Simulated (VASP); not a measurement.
# B23N24 (a cell with a defect) in VASP: single point with PBE

Aim: the single point of B23N24 (a cell with a defect) with PBE.

Everything below comes from runs of VASP 6.6.1. Logs are shortened: lines on timing, memory, paths and dates and some standing lists are left out, and cuts for length are marked.

## 1. The cell of the first run

The cell holds a defect, 47 atoms: a = 6.118 Å, b = 6.118 Å, c = 8.750 Å, α = 109.49°, β = 109.49°, γ = 92.61°.

## 2. Single point, PBE, collinear spin

INCAR reads:

```
SYSTEM = B23N24
PREC = Accurate
ENCUT = 520
EDIFF = 1E-6
ISMEAR = 0
SIGMA = 0.05
LREAL = Auto
LASPH = .TRUE.
NELM = 200
ALGO = Normal
ISIF = 2
LWAVE = .FALSE.
LCHARG = .FALSE.
ISPIN = 2
MAGMOM = 0 0 0 0.01 0 0 0 0.01 0 0 0 0 0 0 0 0 0 0 0 0 0 0 0 0.35 0.06 0.02 0.02 0.02 0.01 0 0 0.02 0.01 0.02 0.02 0.34 0.05 0.07 0.34 0.04 0.01 0.04 0.04 0.04 0.01 0.34 0.07
LORBIT = 11
GGA = PE
NBANDS = 128
GGA_COMPAT = .FALSE.
KPAR = 2
NCORE = 2
```

KPOINTS reads:

```
Automatic mesh
0
G
  2 2 2
  0 0 0
```

POSCAR reads:

```
B23N24
1.0
   -3.8309090000      2.2117770000     -4.2268550000
    3.8309090000     -2.2117770000     -4.2268550000
   -3.8309090000     -6.6353300000      4.2268550000
B N
23 24
Direct
    0.1693558653      0.8343841496      0.0003253176
    0.8328081082      0.0020464086      0.8340760983
    0.3357115615      0.4993622405      0.8343800816
    0.0007603852      0.6665334760      0.6665804590
    0.5014653140      0.1669169027      0.6685257748
    0.1659872942      0.3325806724      0.4997401092
    0.6665657860      0.8331711910      0.5008904624
    0.3344906026      0.0002775623      0.3340642804
    0.8332477542      0.4986967515      0.3321018903
    0.5016315474      0.6653338902      0.1662772029
   -0.0009566329      0.1682992695      0.1665722262
    0.5864803781      0.9164574004      0.0003228793
    0.0823205433      0.4154413470      0.0003174146
    0.7494254553      0.5814616089      0.8336345172
    0.2506577555      0.0847030380      0.8326387479
    0.9161890709      0.2495481995      0.6670037782
    0.4167132169      0.7491198947      0.6669873513
    0.0829358715      0.9156600168      0.4998654035
    0.5833919522      0.4161041628      0.5007868452
    0.2495028126      0.5828718707      0.3336399813
    0.7500213073      0.0824512903      0.3336584715
    0.4183338747      0.2523780658      0.1680075225
    0.9160684877      0.7481179188      0.1669988086
    0.8712801655      0.5375809719      0.0003214664
    0.3573117728      0.0232163811      0.0003254014
    0.0196366831      0.1874504127      0.8337947559
    0.5205160318      0.6857427782      0.8330521404
    0.1871136127      0.8523458453      0.6663109272
    0.6872188287      0.3532296308      0.6671800812
    0.3537308045      0.5197581849      0.5001271091
    0.8539224326      0.0199521534      0.5005107131
    0.5211096364      0.1863560679      0.3343322163
    0.0203482878      0.6863616880      0.3334602545
    0.6877683043      0.8530135668      0.1675894785
    0.1861522523      0.3539782943      0.1668549920
    0.7809158790      0.0821297251      0.0003228574
    0.2735415468      0.6045521946      0.0003234762
    0.9399753000      0.7707478824      0.8328014704
    0.4162133107      0.2645310931      0.8179324971
    0.1021441693      0.4367716107      0.6658346441
    0.6036605870      0.9369430626      0.6673384995
    0.2691772813      0.1027533700      0.4988871499
    0.7706149174      0.6041910631      0.5017590432
    0.4366234834      0.7712539481      0.3348112101
    0.9366250007      0.2699196904      0.3332983166
    0.5985672960      0.4469490079      0.1827299053
    0.1074712905      0.9382559294      0.1678350904
```

Potentials or basis: VASP PAW PBE potentials, release 64 (B, N).

Launch:

```bash
cat potpaw_PBE.64/B/POTCAR potpaw_PBE.64/N/POTCAR > POTCAR
mpirun -np 4 vasp_std > vasp.out
```

OUTCAR:

```text
SYSTEM = B23N24
   PREC = Accurate
   ENCUT = 520
   EDIFF = 1E-6
   ISMEAR = 0
   LREAL = Auto
   LASPH = .TRUE.
   NELM = 200
   ISIF = 2
   ISPIN = 2
   LORBIT = 11
   GGA = PE

 ion  position               nearest neighbor table
   1  0.169  0.834  0.000-  37 1.57  47 1.57  38 1.57  25 1.59
   2  0.833  0.002  0.834-  36 1.52  41 1.56  26 1.57  38 1.58
   3  0.336  0.499  0.834-  39 1.52  37 1.56  27 1.57  40 1.59
   4  0.001  0.667  0.667-  38 1.56  40 1.56  43 1.56  28 1.57
   5  0.501  0.167  0.669-  39 1.52  41 1.56  29 1.58  42 1.59
   6  0.166  0.333  0.500-  45 1.57  42 1.57  40 1.57  30 1.58
[... 27 lines left out ...]
  34  0.688  0.853  0.168-  23 1.56  21 1.56  12 1.57  10 1.57
  35  0.186  0.354  0.167-  13 1.56  20 1.57  11 1.57  22 1.57
  36  0.781  0.082  0.000-  11 1.52   2 1.52  12 1.53
  37  0.274  0.605  0.000-  10 1.56   3 1.56   1 1.57  13 1.61
  38  0.940  0.771  0.833-   4 1.56   1 1.57   2 1.58  14 1.61
  39  0.416  0.265  0.818-   5 1.52   3 1.52  15 1.53
  40  0.102  0.437  0.666-   4 1.56   6 1.57  16 1.58   3 1.59
  41  0.604  0.937  0.667-   5 1.56   2 1.56   7 1.57  17 1.58
  42  0.269  0.103  0.499-   8 1.56   6 1.57  18 1.58   5 1.59
  43  0.771  0.604  0.502-   4 1.56   7 1.57  19 1.58   9 1.59
  44  0.437  0.771  0.335-   8 1.56   7 1.57  20 1.58  10 1.59
  45  0.937  0.270  0.333-   9 1.56  11 1.56   6 1.57  21 1.58
  46  0.599  0.447  0.183-   9 1.52  10 1.52  22 1.53
  47  0.107  0.938  0.168-   8 1.56   1 1.57  11 1.58  23 1.61

  LATTYP: Found a face centered orthorhombic cell.
 ALAT       =     8.4537100000
 B/A-ratio  =     1.0465353114
 C/A-ratio  =     1.8126523958

  Lattice vectors:

 A1 = (   0.0000000000,  -8.8471070000,   0.0000000000)
 A2 = (  -3.8309090000,  -6.6353300000,  -4.2268550000)
 A3 = (   3.8309090000,  -2.2117770000,  -4.2268550000)

Analysis of symmetry for initial positions (statically):
=====================================================================
 Subroutine PRICEL returns:
 Original cell was already a primitive cell.

 Routine SETGRP: Setting up the symmetry group for a
 face centered orthorhombic supercell.

 Subroutine GETGRP returns: Found  1 space group operations
 (whereof  1 operations were pure point group operations)
 out of a pool of  8 trial point group operations.

The static configuration has the point symmetry C_1 .

Analysis of symmetry for dynamics (positions and initial velocities):
=====================================================================
 Subroutine PRICEL returns:
 Original cell was already a primitive cell.

 Routine SETGRP: Setting up the symmetry group for a
 face centered orthorhombic supercell.

[... 235 lines left out ...]
  ---------------------------------------------------
  free energy    TOTEN  =      -403.55602705 eV

  energy without entropy =     -403.55602705  energy(sigma->0) =     -403.55602705

 E-fermi :   7.4178     XC(G=0): -12.6326

 val. band max:        7.2049309524   @ k =   0.0000   0.0000   0.0000
 cond. band min:       7.6376081561   @ k =   0.5000   0.5000   0.0000
 fundamental gap:      0.4326772037
 Fermi energy:         7.4178328533

 spin component 1

 k-point     1 :       0.0000    0.0000    0.0000
  band No.  band energies     occupation
      1     -13.1696      1.00000
      2     -11.5016      1.00000
      3     -11.4065      1.00000
      4     -10.2955      1.00000
      5     -10.2458      1.00000
      6     -10.1843      1.00000
[... 861 lines left out ...]
    105      15.6306      0.00000
    106      15.6869      0.00000
 Fermi energy:         7.4178328533

 spin component 2

 k-point     1 :       0.0000    0.0000    0.0000
  band No.  band energies     occupation
      1     -13.0817      1.00000
      2     -11.4049      1.00000
      3     -11.2878      1.00000
      4     -10.1759      1.00000
      5     -10.1622      1.00000
      6     -10.1479      1.00000
[... 861 lines left out ...]
    105      15.6659      0.00000
    106      15.7298      0.00000
 [bands above 106 left out]

------------------------ aborting loop because EDIFF is reached ----------------------------------------

  FORCE on cell =-STRESS in cart. coord.  units (eV):
  Direction    XX          YY          ZZ          XY          YZ          ZX
  --------------------------------------------------------------------------------------
  -------------------------------------------------------------------------------------
  Total        4.6825120      4.7546227      2.7303215      0.0511715      0.0306941     -0.0710286
  in kB       26.1841823     26.5874192     15.2677101      0.2861461      0.1716385     -0.3971854
  external PRESSURE =      22.6797705 kB  Pullay stress =       0.0000000 kB

 VOLUME and BASIS-vectors are now :
 -----------------------------------------------------------------------------
  energy-cutoff  :      520.00
  volume of cell :      286.52
      direct lattice vectors                 reciprocal lattice vectors
    -3.830909000  2.211777000 -4.226855000    -0.130517326  0.000000000 -0.118291259
     3.830909000 -2.211777000 -4.226855000     0.065258656 -0.113031299 -0.118291259
    -3.830909000 -6.635330000  4.226855000    -0.065258671 -0.113031299  0.000000000

 POSITION                                       TOTAL-FORCE (eV/Angst)
 -----------------------------------------------------------------------------------
      2.54642     -1.47305     -4.24129        -0.000163      0.001594     -0.007563
     -6.37784     -3.69691     -0.00329         0.006132      0.003874     -0.007100
     -2.56950     -5.89835     -0.00293        -0.000258     -0.006070     -0.008421
     -0.00309     -5.89552     -0.00302         0.002455     -0.000263     -0.001660
     -3.84269     -3.69594      0.00061        -0.005805      0.000976     -0.007989
     -1.27625     -3.68441      0.00495         0.002447     -0.000760     -0.003369
[... 39 lines left out ...]
     -1.28086     -0.87713     -3.64687        -0.000800      0.007739     -0.002518
      2.53970     -2.95115     -3.71072        -0.003791     -0.005838      0.004436
 -----------------------------------------------------------------------------------
    total drift:                                0.006794     -0.002510      0.004139

  FREE ENERGIE OF THE ION-ELECTRON SYSTEM (eV)
  ---------------------------------------------------
  free  energy   TOTEN  =      -403.5560270530 eV

  energy  without entropy=     -403.5560270529  energy(sigma->0) =     -403.55602705

 total charge

# of ion       s       p       d       tot
------------------------------------------
    1        0.672   1.335   0.000   2.007
    2        0.680   1.366   0.000   2.045
    3        0.680   1.366   0.000   2.045
    4        0.680   1.361   0.000   2.041
    5        0.679   1.362   0.000   2.041
    6        0.674   1.346   0.000   2.020
[... 39 lines left out ...]
   46        1.241   2.642   0.000   3.883
   47        1.221   2.723   0.000   3.944
--------------------------------------------------
tot         44.870  96.616   0.000 141.486

 magnetization (x)

# of ion       s       p       d       tot
------------------------------------------
    1       -0.000  -0.003   0.000  -0.004
    2       -0.003  -0.005   0.000  -0.008
    3       -0.003  -0.005   0.000  -0.008
    4        0.002   0.014   0.000   0.015
    5       -0.003  -0.007   0.000  -0.010
    6       -0.000  -0.000   0.000  -0.001
[... 39 lines left out ...]
   46        0.020   0.394   0.000   0.414
   47        0.006   0.077   0.000   0.084
--------------------------------------------------
tot          0.090   2.147   0.000   2.237
```

Run time: 8.1 min. Hardware: 4 MPI ranks of Oxide Virtual Turin-like, shared host; peak memory 0.43 GiB.

What came out:

```
Free energy                                           : -403.5560 eV
Pressure                                              : 2.3 GPa
Largest force                                         : 0.018 eV/Å
Band gap on the k mesh                                : 0.43 eV
Net moment                                            : 3.00 μB per cell
Site moments                                          : B -0.00, -0.01, +0.01 (each value once); N +0.43, +0.07, +0.02, +0.01, +0.00, +0.42, +0.05, +0.08, +0.41 (each value once) μB
Valence electrons inside the program's atomic spheres : B 2.01, 2.04, 2.02, 2.05 (each value once); N 3.88, 3.94, 3.97, 3.95, 3.96 (each value once)
```

Forces on the atoms (eV/Å):
```
B    0.000  0.002 -0.008
B    0.006  0.004 -0.007
B    0.000 -0.006 -0.008
B    0.002  0.000 -0.002
B   -0.006  0.001 -0.008
B    0.002 -0.001 -0.003
B   -0.003 -0.004 -0.001
B    0.002  0.001  0.000
B   -0.004 -0.001 -0.009
B    0.005  0.007 -0.007
B   -0.001 -0.004 -0.006
B    0.009 -0.004  0.008
B   -0.008  0.001 -0.005
B    0.008  0.002  0.002
B   -0.008 -0.004  0.008
B   -0.002 -0.001  0.001
B   -0.001 -0.001 -0.006
B   -0.002  0.004  0.002
B   -0.001  0.000 -0.002
B    0.000  0.003  0.002
B    0.001  0.003 -0.010
B    0.003  0.007  0.007
B    0.001 -0.010 -0.003
N    0.000  0.002  0.018
N    0.001 -0.001 -0.003
N    0.002  0.004  0.003
N    0.001  0.001  0.003
N    0.002  0.001  0.005
N    0.000  0.001  0.001
N   -0.001 -0.001  0.001
N    0.000  0.000  0.001
N   -0.001 -0.002  0.005
N    0.000 -0.002  0.000
N   -0.001 -0.002  0.004
N   -0.002 -0.002  0.002
N    0.008 -0.004 -0.004
N   -0.003  0.002  0.007
N    0.003  0.004  0.006
N   -0.002 -0.005 -0.002
N   -0.002 -0.002  0.001
N   -0.001  0.000  0.003
N   -0.001  0.002  0.000
N   -0.002  0.001  0.001
N    0.003  0.001 -0.001
N   -0.002  0.000  0.004
N   -0.001  0.008 -0.003
N   -0.004 -0.006  0.004
```

Caveat: the k points lie up to 0.55 Å⁻¹ apart.
